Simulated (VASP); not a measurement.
# MgS (F-43m) in VASP: single point with PBEsol

Aim: the single point of MgS with PBEsol.

All numbers are computed with VASP 6.6.1; they aren't measurements. Logs are shortened: lines on timing, memory, paths and dates and some standing lists are left out, and cuts for length are marked.

## 1. The cell of the first run

The structure is cubic, space group F-43m (No. 216). The conventional cell has a = 5.652 Å, b = 5.652 Å, c = 5.652 Å, α = 90.00°, β = 90.00°, γ = 90.00°. Within 3.2 Å of Mg (site symmetry -43m) lie 4 S at 2.45 Å. Within 3.2 Å of S (site symmetry -43m) lie 4 Mg at 2.45 Å.

## 2. Single point, PBEsol

The input, INCAR:

```
SYSTEM = MgS
PREC     = Accurate       ! precision mode
ENCUT    = 600            ! plane-wave cutoff, eV
EDIFF    = 1E-6           ! SCF threshold, eV
ISMEAR   = 0              ! smearing method
SIGMA    = 0.02           ! smearing width, eV
LREAL    = .False.        ! projectors in reciprocal space
LASPH    = .True.         ! aspherical terms in the spheres
NELM     = 120            ! most SCF steps
ALGO     = Normal         ! electronic algorithm
ISIF     = 2              ! what is computed and relaxed
LWAVE    = .False.        ! write WAVECAR
LCHARG   = .True.         ! write CHGCAR
GGA      = PS             ! functional
LELF     = .True.         ! ELF
LVHAR    = .True.       
NBANDS   = 16             ! bands
GGA_COMPAT= .False.
```

The input, KPOINTS:

```
Automatic mesh
0
Gamma
  6 4 6
  0 0 0
```

The input, POSCAR:

```
MgS
1.0
    3.9962472018      0.0000000000      0.0000000000
    0.0000000000      5.6515469732      0.0000000000
    0.0000000000      0.0000000000      3.9962472018
Mg S
2 2
Direct
    0.0000000000      0.0000000000      0.0000000000
    0.5000000000      0.5000000000      0.5000000000
    0.5000000000      0.2500000000      0.0000000000
    0.0000000000      0.7500000000      0.5000000000
```

Potentials or basis: VASP PAW PBE potentials, release 64 (Mg, S).

Started as:

```bash
cat potpaw_PBE.64/Mg/POTCAR potpaw_PBE.64/S/POTCAR > POTCAR
mpirun -np 1 vasp_std > vasp.out
```

OUTCAR:

```text
SYSTEM = MgS
   PREC = Accurate
   ENCUT = 600
   EDIFF = 1E-6
   ISMEAR = 0
   LREAL = .False.
   LASPH = .True.
   NELM = 120
   ISIF = 2
   GGA = PS

 ion  position               nearest neighbor table
   1  0.000  0.000  0.000-   3 2.45   4 2.45   4 2.45   3 2.45
   2  0.500  0.500  0.500-   3 2.45   4 2.45   3 2.45   4 2.45
   3  0.500  0.250  0.000-   1 2.45   2 2.45   2 2.45   1 2.45
   4  0.000  0.750  0.500-   1 2.45   2 2.45   1 2.45   2 2.45

  LATTYP: Found a simple tetragonal cell.
 ALAT       =     3.9962472018
 C/A-ratio  =     1.4142135578

  Lattice vectors:

 A1 = (  -3.9962472018,   0.0000000000,   0.0000000000)
 A2 = (   0.0000000000,   0.0000000000,   3.9962472018)
 A3 = (   0.0000000000,   5.6515469732,   0.0000000000)

Analysis of symmetry for initial positions (statically):
=====================================================================
 Subroutine PRICEL returns following result:

  LATTYP: Found a face centered cubic cell.
 ALAT       =     5.6515469823

  Lattice vectors:

 A1 = (  -1.9981236009,   2.8257734866,   1.9981236009)
 A2 = (   0.0000000000,   0.0000000000,   3.9962472018)
 A3 = (   1.9981236009,   2.8257734866,   1.9981236009)

   2 primitive cells build up your supercell.

 Routine SETGRP: Setting up the symmetry group for a
 simple tetragonal supercell.

 Subroutine GETGRP returns: Found  8 space group operations
 (whereof  8 operations were pure point group operations)
 out of a pool of 16 trial point group operations.

The static configuration has the point symmetry D_2d.

Analysis of symmetry for dynamics (positions and initial velocities):
=====================================================================
 Subroutine PRICEL returns following result:

  LATTYP: Found a face centered cubic cell.
 ALAT       =     5.6515469823

  Lattice vectors:

 A1 = (  -1.9981236009,   2.8257734866,   1.9981236009)
 A2 = (   0.0000000000,   0.0000000000,   3.9962472018)
 A3 = (   1.9981236009,   2.8257734866,   1.9981236009)

   2 primitive cells build up your supercell.

 Routine SETGRP: Setting up the symmetry group for a
 simple tetragonal supercell.

 Subroutine GETGRP returns: Found  8 space group operations
 (whereof  8 operations were pure point group operations)
 out of a pool of 16 trial point group operations.

The dynamic configuration has the point symmetry D_2d.

 Subroutine INISYM returns: Found  8 space group operations
 (whereof  8 operations are pure point group operations),
 and found     2 'primitive' translations

----------------------------------------------------------------------------------------

                                     Primitive cell

  volume of cell :      45.1276

  direct lattice vectors                    reciprocal lattice vectors
    -1.998123601  2.825773487  1.998123601    -0.250234770  0.176942703  0.000000000
     0.000000000  0.000000000  3.996247202     0.000000000 -0.176942703  0.250234770
     1.998123601  2.825773487  1.998123601     0.250234770  0.176942703  0.000000000

  length of vectors
     3.996247195  3.996247202  3.996247195     0.306473752  0.306473752  0.306473752

  position of ions in fractional coordinates (direct lattice)
     0.000000000  0.000000000  0.000000000
     0.750000000  0.750000000  0.750000000

  ion indices of the primitive-cell ions
   primitive index   ion index
                 1           1
                 2           3

----------------------------------------------------------------------------------------

 KPOINTS: Automatic mesh

Automatic generation of k-mesh.
 Grid dimensions read from file:
 generate k-points for:    6    4    6

 Generating k-lattice:

  Cartesian coordinates                     Fractional coordinates (reciprocal lattice)
     0.041705795  0.000000000  0.000000000     0.166666667  0.000000000  0.000000000
     0.000000000  0.044235676  0.000000000     0.000000000  0.250000000  0.000000000
     0.000000000  0.000000000  0.041705795     0.000000000  0.000000000  0.166666667

  Length of vectors
     0.041705795  0.044235676  0.041705795

  Shift w.r.t. Gamma in fractional coordinates (k-lattice)
     0.000000000  0.000000000  0.000000000

 Subroutine IBZKPT returns following result:
 ===========================================

 Found     30 irreducible k-points:

 Following reciprocal coordinates:
            Coordinates               Weight
  0.000000  0.000000  0.000000      1.000000
  0.166667  0.000000  0.000000      4.000000
  0.333333  0.000000  0.000000      4.000000
  0.500000  0.000000  0.000000      2.000000
  0.000000  0.250000  0.000000      2.000000
  0.166667  0.250000  0.000000      8.000000
[... 16 lines left out ...]
  0.500000  0.000000  0.333333      4.000000
  0.333333  0.250000  0.333333      8.000000
 [... further k-points ...]
   k-points           NKPTS =     30   k-points in BZ     NKDIM =     30   number of bands    NBANDS=     16
   number of dos      NEDOS =    301   number of ions     NIONS =      4
   total plane-waves  NPLWV =  49152
   dimension x,y,z NGX =    32 NGY =   48 NGZ =   32
   dimension x,y,z NGXF=    64 NGYF=   96 NGZF=   64
   ions per type =               2   2
   NGX,Y,Z   is equivalent  to a cutoff of  13.31, 14.12, 13.31 a.u.
   NGXF,Y,Z  is equivalent  to a cutoff of  26.62, 28.24, 26.62 a.u.
 SYSTEM =  MgS
   PREC   = accura    normal or accurate (medium, high low for compatibility)
   ISTART =      0    job   : 0-new  1-cont  2-samecut
   ICHARG =      2    charge: 1-file 2-atom 10-const
   ISPIN  =      1    spin polarized calculation?
   LNONCOLLINEAR =      F non collinear calculations
   LSORBIT =      F    spin-orbit coupling
   LASPH  =      T    aspherical Exc in radial PAW
   ENCUT  =  600.0 eV  44.10 Ry    6.64 a.u.   7.98 11.29  7.98*2*pi/ulx,y,z
   NELM   =    120;   NELMIN=  2; NELMDL= -5     # of ELM steps
   EDIFF  = 0.1E-05   stopping-criterion for ELM
   LREAL  =      F    real-space projection
   EDIFFG = 0.1E-04   stopping-criterion for IOM
   NSW    =      0    number of steps for IOM
   IBRION =     -1    ionic relax: 0-MD 1-quasi-New 2-CG
   NFREE  =      0    steps in history (QN), initial steepest desc. (CG)
   ISIF   =      2    stress and relaxation
   ISYM   =      2    0-nonsym 1-usesym 2-fastsym
   POTIM  = 0.5000    time-step for ionic-motion
   TEBEG  =    0.0;   TEEND  =   0.0 temperature during run
   PSTRESS=    0.0 pullay stress
   NELECT =      16.0000    total number of electrons
   NUPDOWN=      -1.0000    fix difference up-down
   EMIN   =  10.00;   EMAX   =-10.00  energy-range for DOS
   EFERMI =   0.00;   METHOD = LEGACY
   ISMEAR =     0;   SIGMA  =   0.02  broadening in eV -4-tet -1-fermi 0-gaus
   EFERMI_NEDOS =   21; number of points for ismear=-14 and -15
   IALGO  =     38    algorithm
   IMIX   =      4    mixing-type and parameters
     AMIX     =   0.40;   BMIX     =  1.00
     AMIX_MAG =   1.60;   BMIX_MAG =  1.00
  volume/ion in A,a.u.               =      22.56       152.27
  Fermi-wavevector in a.u.,A,eV,Ry     =   0.919653  1.737893 11.507294  0.845762
  Thomas-Fermi vector in A             =   2.044871
   LORBIT       =      0    0 simple, 1 ext, 2 COOP (PROOUT), +10 PAW based schemes
   GGA     = PS    functional components
   LHFCALC =     F    Hartree Fock is set to
   AEXX    =    0.0000 exact exchange contribution
   IVDW    =     0    specifies the selected vdW correction
   LEPSILON=     F    determine dielectric tensor
   LRPA    =     F    only Hartree local field effects (RPA)
 non-spin polarized calculation
 Gauss-broadening in eV      SIGMA  =   0.02
  energy-cutoff  :      600.00
  volume of cell :       90.26
 maximum number of plane-waves:      3080
 NGX is ok and might be reduce to    32

 number of electron      16.0000001 magnetization

 Free energy of the ion-electron system (eV)
  ---------------------------------------------------
  ext. energy  EPLUGINS =         0.00000000
  ---------------------------------------------------
  free energy    TOTEN  =       -17.83575875 eV

  energy without entropy =      -17.83575875  energy(sigma->0) =      -17.83575875

 E-fermi :   1.1603     XC(G=0):  -8.5978

 val. band max:        1.0353311275   @ k =   0.0000   0.0000   0.0000
 cond. band min:       4.3581499951   @ k =   0.0000   0.0000   0.0000
 fundamental gap:      3.3228188676
 Fermi energy:         1.1603176042

 k-point     1 :       0.0000    0.0000    0.0000
  band No.  band energies     occupation
      1     -10.2520      2.00000
      2      -9.3239      2.00000
      3      -1.8321      2.00000
      4      -0.0200      2.00000
      5      -0.0200      2.00000
      6       1.0353      2.00000
[... 8 lines left out ...]
     15      11.8304      0.00000
     16      11.8305      0.00000

 k-point     2 :       0.1667    0.0000    0.0000
  band No.  band energies     occupation
      1     -10.1461      2.00000
      2      -9.3239      2.00000
      3      -1.6692      2.00000
      4      -0.5272      2.00000
      5       0.0840      2.00000
      6       0.2847      2.00000
[... 8 lines left out ...]
     15      10.9272      0.00000
     16      11.2360      0.00000

 k-point     3 :       0.3333    0.0000    0.0000
  band No.  band energies     occupation
      1      -9.8748      2.00000
      2      -9.3766      2.00000
      3      -1.4149      2.00000
      4      -1.0074      2.00000
      5      -0.8222      2.00000
      6       0.3303      2.00000
[... 8 lines left out ...]
     15       9.9122      0.00000
     16      10.2335      0.00000
[... 362 lines left out ...]
 k-point    23 :       0.5000    0.0000    0.3333
  band No.  band energies     occupation
      1      -9.3886      2.00000
      2      -9.3886      2.00000
      3      -1.6539      2.00000
      4      -1.6539      2.00000
      5      -0.1218      2.00000
      6      -0.1218      2.00000
[... 8 lines left out ...]
     15      12.1134      0.00000
     16      12.1134      0.00000

 k-point    24 :       0.3333    0.2500    0.3333
  band No.  band energies     occupation
      1      -9.5412      2.00000
      2      -9.3512      2.00000
      3      -1.4174      2.00000
      4      -1.4141      2.00000
      5      -1.0026      2.00000
      6      -0.1108      2.00000
[... 8 lines left out ...]
     15      10.6451      0.00000
     16      11.0753      0.00000

 [... further k-points ...]

------------------------ aborting loop because EDIFF is reached ----------------------------------------

  FORCE on cell =-STRESS in cart. coord.  units (eV):
  Direction    XX          YY          ZZ          XY          YZ          ZX
  --------------------------------------------------------------------------------------
  -------------------------------------------------------------------------------------
  Total       -0.0316784     -0.0360685     -0.0316784      0.0000000     -0.0000000      0.0000000
  in kB       -0.5623441     -0.6402745     -0.5623441      0.0000000     -0.0000000      0.0000000
  external PRESSURE =      -0.5883209 kB  Pullay stress =       0.0000000 kB

 VOLUME and BASIS-vectors are now :
 -----------------------------------------------------------------------------
  energy-cutoff  :      600.00
  volume of cell :       90.26
      direct lattice vectors                 reciprocal lattice vectors
     3.996247202  0.000000000  0.000000000     0.250234770  0.000000000  0.000000000
     0.000000000  5.651546973  0.000000000     0.000000000  0.176942703  0.000000000
     0.000000000  0.000000000  3.996247202     0.000000000  0.000000000  0.250234770

 POSITION                                       TOTAL-FORCE (eV/Angst)
 -----------------------------------------------------------------------------------
      0.00000      0.00000      0.00000         0.000000     -0.000000     -0.000000
      1.99812      2.82577      1.99812         0.000000     -0.000000      0.000000
      1.99812      1.41289      0.00000        -0.000000      0.000000      0.000000
      0.00000      4.23866      1.99812         0.000000      0.000000     -0.000000
 -----------------------------------------------------------------------------------
    total drift:                                0.000000      0.000000      0.000000

  FREE ENERGIE OF THE ION-ELECTRON SYSTEM (eV)
  ---------------------------------------------------
  free  energy   TOTEN  =       -17.8357587539 eV

  energy  without entropy=      -17.8357587539  energy(sigma->0) =      -17.83575875
```

It took 19 s on 1 thread of Intel Xeon (Emerald Rapids), shared host; peak memory 0.23 GiB.

What came out:

| Item | Value |
| --- | --- |
| Free energy | -17.8358 eV |
| Pressure | -0.1 GPa |
| Band gap on the k mesh | 3.32 eV |

Caveat: the PAW data sets were made with another functional, which shifts forces and pressure a little.
